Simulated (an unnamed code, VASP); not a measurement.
Two plane-wave programs on Y

```
Y
1.0
     0.00000    3.84027    3.84027
     3.84027    0.00000    3.84027
     3.84027    3.84027    0.00000
Y
2
Cartesian
  0.9601 0.9601 0.9601
  6.7205 6.7205 6.7205
```

Alike in both runs: functional BLYP; k mesh 8 × 8 × 8; occupations fermi-dirac, width 0.1 eV; no spin polarisation.

The unnamed code relaxed the structure, and its values are those at the end. VASP's run is a single point on that final structure, the one shown.

|  | VASP | unnamed code |
| --- | --- | --- |
| version | VASP 6.6.1 | unnamed code |
| potentials or method | VASP PAW PBE potentials, release 64 (Y_sv) | plane waves (420 eV) with PAW, scalar-relativistic |
| plane-wave cutoff (eV) | 520 | 420 |
| valence electrons in the cell | 22 | 22 |

|  | VASP | unnamed code | unnamed code less VASP |
| --- | --- | --- | --- |
| pressure (GPa) | 0.0 | 0.0 | +0.03 |

VASP's potentials were made for PBE, not for BLYP. With one functional, cell and mesh, what is left measures potentials, basis and numerics.

Run times:

|  | unnamed code | VASP |
| --- | --- | --- |
| wall time | 6.7 s | not given |
| run on | 2 threads | 1 core |
| processor | Arm Neoverse V2 | Intel Xeon 6975P-C (Granite Rapids) |
| launch command | not recorded | `mpirun -np 1 vasp_std > vasp.out` |

Each run was timed once on a host shared with other jobs, which can slow it. The unnamed code's time covers its whole relaxation, of 5 steps. The unnamed code was a development build. These times show the scale of the cost.
